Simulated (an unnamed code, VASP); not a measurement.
Two plane-wave programs on VGe3

```xyz
8
Lattice="5.0861 0.0000 0.0000 0.0000 5.0861 0.0000 0.0000 0.0000 5.0861" Properties=species:S:1:pos:R:3 pbc="T T T"
V     0.0000    0.0000    0.0000
V     2.5431    2.5431    2.5431
Ge    1.2715    0.0000    2.5431
Ge    2.5431    3.8146    0.0000
Ge    3.8146    0.0000    2.5431
Ge    2.5431    1.2715    0.0000
Ge    0.0000    2.5431    3.8146
Ge    0.0000    2.5431    1.2715
```

Alike in both runs: functional PBE; k mesh 4 × 4 × 4; occupations gaussian, width 0.1 eV; collinear spin.

The unnamed code relaxed the structure, and its values are those at the end. VASP's run is a single point on that final structure, the one shown.

|  | VASP | unnamed code |
| --- | --- | --- |
| version | VASP 6.6.1 | unnamed code |
| potentials or method | VASP PAW PBE potentials, release 64 (V_sv, Ge_d) | scalar-relativistic, plane waves, PAW |
| plane-wave cutoff (eV) | 500 | 420 |
| valence electrons in the cell | 110 | 110 |

```tsv
	VASP	unnamed code	unnamed code less VASP
gap on the k mesh at the Fermi level (eV)	none	none	-
pressure (GPa)	0.3	0.3	+0.01
net moment per atom (μB)	0.37	0.37	-0.001
size of the moment on the site where the two differ most (μB)	0.03	0.03	-0.005
```

Site moments also hang on the region over which each program counts them. A gap of «none» marks a metal or a gap that the smearing closes. The functional is the same, so the differences come from potentials, cutoffs and numerics.

Time and hardware:

|  | unnamed code | VASP |
| --- | --- | --- |
| wall time | 62 s | not given |
| run on | 1 thread | 1 core |
| processor | Intel Xeon 6975P-C (Granite Rapids) | virtual AMD Turin |
| launch command | `dft run input.yaml --threads 1 --pin off --max-ram 2560MiB --backend cpu --events-out ev --progress --plain --runs-dir out` | `mpirun -np 1 vasp_std > vasp.out` |

Each time is that of a single run on a shared host, so it is rough. The unnamed code's time covers its whole relaxation, of 5 steps. The unnamed code was a development build.
